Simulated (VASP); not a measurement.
**ZrS2: single point with PBE+D3(BJ)**

The system is ZrS2.

```
Zr S
1.0
     3.63945    0.00000    0.00000
    -1.81972    3.15185    0.00000
     0.00000    0.00000   11.58987
Zr S
2 4
Cartesian
  1.8197 1.0506 1.4054
  0.0000 2.1012 7.2003
  0.0000 0.0000 2.8638
  0.0000 2.1012 -0.0510
  1.8197 1.0506 5.7439
  0.0000 0.0000 8.6587
```

* Program: VASP 6.6.1
* Task: single point
* Functional: PBE
* Dispersion: D3(BJ)
* Potentials or basis: VASP PAW PBE potentials, release 64 (Zr_sv, S)
* Cutoff: 400 eV
* k mesh: 12 × 12 × 4
* Occupations: gaussian, width 0.02 eV
* Spin: no spin polarisation
* Dipole correction: no
* k mesh for the DOS: 18 × 18 × 6
* Occupations for the DOS: tetrahedron
* Further INCAR settings: ALGO = Normal; EDIFF = 1e-06

| Property | Result |
| --- | --- |
| Valence electrons inside the program's atomic spheres | Zr 9.65; S 3.76 |
| Dispersion energy per atom | -0.357 eV |

Levels at points of the mesh, in eV from the valence-band top:
```csv
k point,band 20,band 21,band 22,band 23,band 24,band 25,band 26,band 27,band 28
"(0.00, 0.00, 0.00)",-0.35,-0.35,-0.17,-0.17,0.00,1.45,1.45,1.47,1.47
"(0.50, 0.00, 0.00)",-2.40,-1.55,-1.36,-1.12,-1.02,0.81,0.89,3.25,3.27
"(0.00, 0.00, 0.50)",-0.92,-0.26,-0.26,-0.26,-0.26,1.46,1.46,1.46,1.46
"(0.50, 0.00, 0.50)",-2.56,-1.33,-1.33,-1.18,-1.18,0.86,0.86,3.25,3.53
```

Run time: 8.9 min on 1 thread of Oxide Virtual Turin-like Processor, with other jobs on the host, peak memory 0.4 GiB.
